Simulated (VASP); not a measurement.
# FeO (P1) in VASP: single point with PBE+U

Aim: the single point of FeO with PBE+U.

All numbers are computed with VASP 6.6.1; they aren't measurements. Logs are shortened: lines on timing, memory, paths and dates and some standing lists are left out, and cuts for length are marked.

## Step 1: The cell of the first run

The typed cell holds 4 atoms: a = 5.303 Å, b = 5.303 Å, c = 5.303 Å, α = 33.56°, β = 33.56°, γ = 33.56°.

## Step 2: Single point, PBE+U, collinear spin, antiferromagnetic start

INCAR

```
ALGO = Normal
EDIFF = 1E-6
ENCUT = 600
GGA = PE
GGA_COMPAT = F
ISIF = 2
ISMEAR = -1
ISPIN = 2
LASPH = T
LCHARG = F
LDAU = T
LDAUJ = 0 0
LDAUL = 2 -1
LDAUPRINT = 1
LDAUTYPE = 2
LDAUU = 4.6 0
LMAXMIX = 4
LORBIT = 11
LREAL = F
LWAVE = F
MAGMOM = 3.7 -3.7 0 0
NBANDS = 26
NELM = 200
PREC = Accurate
SIGMA = 0.1
```

KPOINTS

```
k-points
0
Gamma
  3 3 3
```

POSCAR

```
FeO
1.0
    4.3300000000      2.1650000000      2.1650000000
    2.1650000000      4.3300000000      2.1650000000
    2.1650000000      2.1650000000      4.3300000000
Fe O
2 2
Direct
    0.0000000000      0.0000000000      0.0000000000
    0.5000000000      0.5000000000      0.5000000000
    0.2720000000      0.2375000000      0.2610000000
    0.7500000000      0.7500000000      0.7500000000
```

Potentials or basis: VASP PAW PBE potentials, release 64 (Fe, O).

Started as:

```
cat potpaw_PBE.64/Fe/POTCAR potpaw_PBE.64/O/POTCAR > POTCAR
mpirun -np 1 vasp_std > vasp.out
```

OUTCAR:

```text
EDIFF = 1E-6
   ENCUT = 600
   GGA = PE
   ISIF = 2
   ISMEAR = -1
   ISPIN = 2
   LASPH = T
   LORBIT = 11
   LREAL = F
   NELM = 200
   PREC = Accurate

 ion  position               nearest neighbor table
   1  0.000  0.000  0.000-   3 2.07   3 2.10   3 2.15   4 2.17   4 2.17   4 2.17   2 3.06   2 3.06
                             2 3.06   2 3.06   2 3.06   2 3.06
   2  0.500  0.500  0.500-   4 2.17   4 2.17   4 2.17   3 2.19   3 2.24   3 2.26   1 3.06   1 3.06
                             1 3.06   1 3.06   1 3.06   1 3.06
   3  0.272  0.237  0.261-   1 2.07   1 2.10   1 2.15   2 2.19   2 2.24   2 2.26
   4  0.750  0.750  0.750-   2 2.17   2 2.17   2 2.17   1 2.17   1 2.17   1 2.17

  LATTYP: Found a trigonal (rhomboedric) cell.
 ALAT       =     5.3031452931
 COS(alpha) =     0.8333333333

  Lattice vectors:

 A1 = (   4.3300000000,   2.1650000000,   2.1650000000)
 A2 = (   2.1650000000,   4.3300000000,   2.1650000000)
 A3 = (   2.1650000000,   2.1650000000,   4.3300000000)

Analysis of symmetry for initial positions (statically):
=====================================================================
 Subroutine PRICEL returns:
 Original cell was already a primitive cell.

 Routine SETGRP: Setting up the symmetry group for a
 trigonal (rhombohedral) supercell.

 Subroutine GETGRP returns: Found  1 space group operations
 (whereof  1 operations were pure point group operations)
 out of a pool of 12 trial point group operations.

The static configuration has the point symmetry C_1 .

Analysis of symmetry for dynamics (positions and initial velocities):
=====================================================================
 Subroutine PRICEL returns:
 Original cell was already a primitive cell.

 Routine SETGRP: Setting up the symmetry group for a
 trigonal (rhombohedral) supercell.

 Subroutine GETGRP returns: Found  1 space group operations
 (whereof  1 operations were pure point group operations)
 out of a pool of 12 trial point group operations.

The dynamic configuration has the point symmetry C_1 .

Analysis of structural, dynamic, and magnetic symmetry:
=====================================================================
 Subroutine PRICEL returns:
 Original cell was already a primitive cell.

 Routine SETGRP: Setting up the symmetry group for a
 trigonal (rhombohedral) supercell.

 Subroutine GETGRP returns: Found  1 space group operations
 (whereof  1 operations were pure point group operations)
 out of a pool of 12 trial point group operations.

The overall configuration has the point symmetry C_1 .

 Subroutine INISYM returns: Found  1 space group operations
 (whereof  1 operations are pure point group operations),
 and found     1 'primitive' translations

----------------------------------------------------------------------------------------

                                     Primitive cell

  volume of cell :      40.5914

[... 147 lines left out ...]
  o =  0.0469  v =  0.0000  0.0000  0.0000  0.0000  0.0000 -0.5781 -0.5823 -0.0010 -0.5716  0.0016      0.0000  0.0000  0.0000  0.0000  0.0000  0.0000  0.0000  0.0000  0.0000  0.0000
  o =  0.1113  v =  0.0000  0.0000  0.0000  0.0000  0.0000 -0.2147 -0.1120 -0.5903  0.3303 -0.6956      0.0000  0.0000  0.0000  0.0000  0.0000  0.0000  0.0000  0.0000  0.0000  0.0000
  o =  0.1224  v =  0.0000  0.0000  0.0000  0.0000  0.0000 -0.2190  0.2711 -0.7139 -0.0518  0.6052      0.0000  0.0000  0.0000  0.0000  0.0000  0.0000  0.0000  0.0000  0.0000  0.0000
  o =  0.4367  v =  0.0000  0.0000  0.0000  0.0000  0.0000  0.4999  0.2205 -0.2742 -0.7307 -0.3040      0.0000  0.0000  0.0000  0.0000  0.0000  0.0000  0.0000  0.0000  0.0000  0.0000
  o =  0.4415  v =  0.0000  0.0000  0.0000  0.0000  0.0000 -0.5673  0.7254  0.2583 -0.1664 -0.2398      0.0000  0.0000  0.0000  0.0000  0.0000  0.0000  0.0000  0.0000  0.0000  0.0000
  o =  0.9709  v =  0.8439  0.2920 -0.0134 -0.4495 -0.0199  0.0000  0.0000  0.0000  0.0000  0.0000      0.0000  0.0000  0.0000  0.0000  0.0000  0.0000  0.0000  0.0000  0.0000  0.0000
  o =  0.9714  v =  0.1641 -0.9391  0.0034 -0.3019  0.0006  0.0000  0.0000  0.0000  0.0000  0.0000      0.0000  0.0000  0.0000  0.0000  0.0000  0.0000  0.0000  0.0000  0.0000  0.0000
  o =  0.9727  v = -0.5107  0.1809 -0.0037 -0.8404 -0.0118  0.0000  0.0000  0.0000  0.0000  0.0000      0.0000  0.0000  0.0000  0.0000  0.0000  0.0000  0.0000  0.0000  0.0000  0.0000
  o =  1.0168  v =  0.0139  0.0115  0.6095 -0.0198  0.7923  0.0000  0.0000  0.0000  0.0000  0.0000      0.0000  0.0000  0.0000  0.0000  0.0000  0.0000  0.0000  0.0000  0.0000  0.0000
  o =  1.0210  v = -0.0005 -0.0010 -0.7927 -0.0050  0.6096  0.0000  0.0000  0.0000  0.0000  0.0000      0.0000  0.0000  0.0000  0.0000  0.0000  0.0000  0.0000  0.0000  0.0000  0.0000

atom =   2  type =  1  l = 2

 onsite density matrix

spin component  1

  0.3169  0.1511  0.0449 -0.1651 -0.0125
  0.1511  0.3932  0.0517  0.1421 -0.0776
  0.0449  0.0517  0.1060 -0.0042 -0.0064
 -0.1651  0.1421 -0.0042  0.3313 -0.0511
 -0.0125 -0.0776 -0.0064 -0.0511  0.1163

spin component  2

  0.9674 -0.0001 -0.0015  0.0011 -0.0006
 -0.0001  0.9673  0.0003 -0.0002 -0.0014
 -0.0015  0.0003  1.0063  0.0011  0.0012
  0.0011 -0.0002  0.0011  0.9668  0.0014
 -0.0006 -0.0014  0.0012  0.0014  1.0069

 occupancies and eigenvectors

  o =  0.0378  v =  0.6240 -0.5074  0.0092  0.5941 -0.0151  0.0000  0.0000  0.0000  0.0000  0.0000      0.0000  0.0000  0.0000  0.0000  0.0000  0.0000  0.0000  0.0000  0.0000  0.0000
  o =  0.0913  v = -0.1077 -0.1978  0.7173 -0.0836 -0.6541  0.0000  0.0000  0.0000  0.0000  0.0000      0.0000  0.0000  0.0000  0.0000  0.0000  0.0000  0.0000  0.0000  0.0000  0.0000
  o =  0.0987  v = -0.0526  0.0484  0.6780  0.1046  0.7241  0.0000  0.0000  0.0000  0.0000  0.0000      0.0000  0.0000  0.0000  0.0000  0.0000  0.0000  0.0000  0.0000  0.0000  0.0000
  o =  0.4944  v =  0.6847 -0.0016  0.0856 -0.7200  0.0737  0.0000  0.0000  0.0000  0.0000  0.0000      0.0000  0.0000  0.0000  0.0000  0.0000  0.0000  0.0000  0.0000  0.0000  0.0000
  o =  0.5415  v = -0.3570 -0.8373 -0.1360 -0.3328  0.2054  0.0000  0.0000  0.0000  0.0000  0.0000      0.0000  0.0000  0.0000  0.0000  0.0000  0.0000  0.0000  0.0000  0.0000  0.0000
  o =  0.9659  v =  0.0000  0.0000  0.0000  0.0000  0.0000  0.5949 -0.0349  0.0423 -0.8012  0.0341      0.0000  0.0000  0.0000  0.0000  0.0000  0.0000  0.0000  0.0000  0.0000  0.0000
  o =  0.9673  v =  0.0000  0.0000  0.0000  0.0000  0.0000 -0.1382 -0.9879  0.0040 -0.0608 -0.0341      0.0000  0.0000  0.0000  0.0000  0.0000  0.0000  0.0000  0.0000  0.0000  0.0000
  o =  0.9682  v =  0.0000  0.0000  0.0000  0.0000  0.0000 -0.7908  0.1466 -0.0163 -0.5938  0.0157      0.0000  0.0000  0.0000  0.0000  0.0000  0.0000  0.0000  0.0000  0.0000  0.0000
  o =  1.0054  v =  0.0000  0.0000  0.0000  0.0000  0.0000  0.0219 -0.0276 -0.7874  0.0020  0.6154      0.0000  0.0000  0.0000  0.0000  0.0000  0.0000  0.0000  0.0000  0.0000  0.0000
  o =  1.0080  v =  0.0000  0.0000  0.0000  0.0000  0.0000 -0.0331 -0.0226  0.6147  0.0424  0.7866      0.0000  0.0000  0.0000  0.0000  0.0000  0.0000  0.0000  0.0000  0.0000  0.0000

 number of electron      28.0000001 magnetization       0.2162978

 Free energy of the ion-electron system (eV)
  ---------------------------------------------------
  ext. energy  EPLUGINS =         0.00000000
  ---------------------------------------------------
  free energy    TOTEN  =       -25.52700489 eV

  energy without entropy =      -25.44071254  energy(sigma->0) =      -25.48385872

 E-fermi :   6.1762     XC(G=0): -12.0350

 val. band max:        6.1667511909   @ k =   0.0000  -0.3333   0.3333
 cond. band min:       6.1828971081   @ k =  -0.3333   0.3333   0.0000
 fundamental gap:      0.0161459172
 Fermi energy:         6.1762481875

 spin component 1

 k-point     1 :       0.0000    0.0000    0.0000
  band No.  band energies     occupation
      1     -14.2255      1.00000
      2     -13.0497      1.00000
      3      -2.6559      1.00000
      4      -1.5101      1.00000
      5      -1.4411      1.00000
      6       0.3726      1.00000
[... 395 lines left out ...]
     25      19.9425      0.00000
     26      20.9520      0.00000
 Fermi energy:         6.1762481875

 spin component 2

 k-point     1 :       0.0000    0.0000    0.0000
  band No.  band energies     occupation
      1     -14.1628      1.00000
      2     -12.9899      1.00000
      3      -2.2830      1.00000
      4      -0.8706      1.00000
      5      -0.8305      1.00000
      6       0.4301      1.00000
[... 395 lines left out ...]
     25      19.5309      0.00000
     26      21.0529      0.00000

------------------------ aborting loop because EDIFF is reached ----------------------------------------

  FORCE on cell =-STRESS in cart. coord.  units (eV):
  Direction    XX          YY          ZZ          XY          YZ          ZX
  --------------------------------------------------------------------------------------
  -------------------------------------------------------------------------------------
  Total        0.1863417      0.0170170      0.2002972      0.4372891      0.3966925      0.4722804
  in kB        7.3550726      0.6716747      7.9059094     17.2601890     15.6578047     18.6413261
  external PRESSURE =       5.3108856 kB  Pullay stress =       0.0000000 kB

 VOLUME and BASIS-vectors are now :
 -----------------------------------------------------------------------------
  energy-cutoff  :      600.00
  volume of cell :       40.59
      direct lattice vectors                 reciprocal lattice vectors
     4.330000000  2.165000000  2.165000000     0.346420323 -0.115473441 -0.115473441
     2.165000000  4.330000000  2.165000000    -0.115473441  0.346420323 -0.115473441
     2.165000000  2.165000000  4.330000000    -0.115473441 -0.115473441  0.346420323

 POSITION                                       TOTAL-FORCE (eV/Angst)
 -----------------------------------------------------------------------------------
      0.00000      0.00000      0.00000         0.362186      0.085075      0.254619
      4.33000      4.33000      4.33000         0.159142      0.059554      0.164214
      2.25701      2.18232      2.23320        -0.521780     -0.131538     -0.386529
      6.49500      6.49500      6.49500         0.000452     -0.013091     -0.032304
 -----------------------------------------------------------------------------------
    total drift:                                0.000031      0.000079      0.000027

  FREE ENERGIE OF THE ION-ELECTRON SYSTEM (eV)
  ---------------------------------------------------
  free  energy   TOTEN  =       -25.5270048939 eV

  energy  without entropy=      -25.4407125431  energy(sigma->0) =      -25.48385872

 total charge

# of ion       s       p       d       tot
------------------------------------------
    1        0.302   0.384   6.088   6.774
    2        0.271   0.328   6.155   6.754
    3        1.550   3.458   0.000   5.008
    4        1.550   3.454   0.000   5.004
--------------------------------------------------
tot          3.673   7.624  12.243  23.540

 magnetization (x)

# of ion       s       p       d       tot
------------------------------------------
    1        0.012   0.011   3.788   3.811
    2       -0.011  -0.009  -3.646  -3.666
    3        0.001   0.042   0.000   0.044
    4        0.001   0.022   0.000   0.023
--------------------------------------------------
tot          0.002   0.067   0.143   0.212
```

Run time: 3.4 min. Hardware: 1 thread of Intel Xeon 8481C, shared host; peak memory 0.33 GiB.

Results:

```yaml
Free_energy: -25.5270 eV
Pressure: 0.5 GPa
Largest_force: 0.663 eV/Å
Net_moment: 0.22 μB per cell
Site_moments: Fe +3.81, -3.67; O +0.04, +0.02 μB
Valence_electrons_inside_the_program's_atomic_spheres: Fe 6.77, 6.75; O 5.01, 5.00
```

Forces in eV/Å, atoms in the order of the input:
```
Fe   0.362  0.085  0.255
Fe   0.159  0.060  0.164
O   -0.522 -0.132 -0.387
O    0.000 -0.013 -0.032
```

Stress tensor (GPa, compression positive):
```
0.74 1.73 1.86
1.73 0.07 1.57
1.86 1.57 0.79
```

Eigenvalues of the final occupation matrices:
| site | spin | trace | eigenvalues |
| --- | --- | --- | --- |
| site 1 d | 1 | 4.95 | 0.97 0.97 0.97 1.02 1.02 |
| site 1 d | 2 | 1.16 | 0.05 0.11 0.12 0.44 0.44 |
| site 2 d | 1 | 1.26 | 0.04 0.09 0.10 0.49 0.54 |
| site 2 d | 2 | 4.91 | 0.97 0.97 0.97 1.01 1.01 |

Caveat: the k points lie up to 0.80 Å⁻¹ apart, too coarse for converged energies, forces and pressures. The state reached can hang on the start; a lower one may exist.
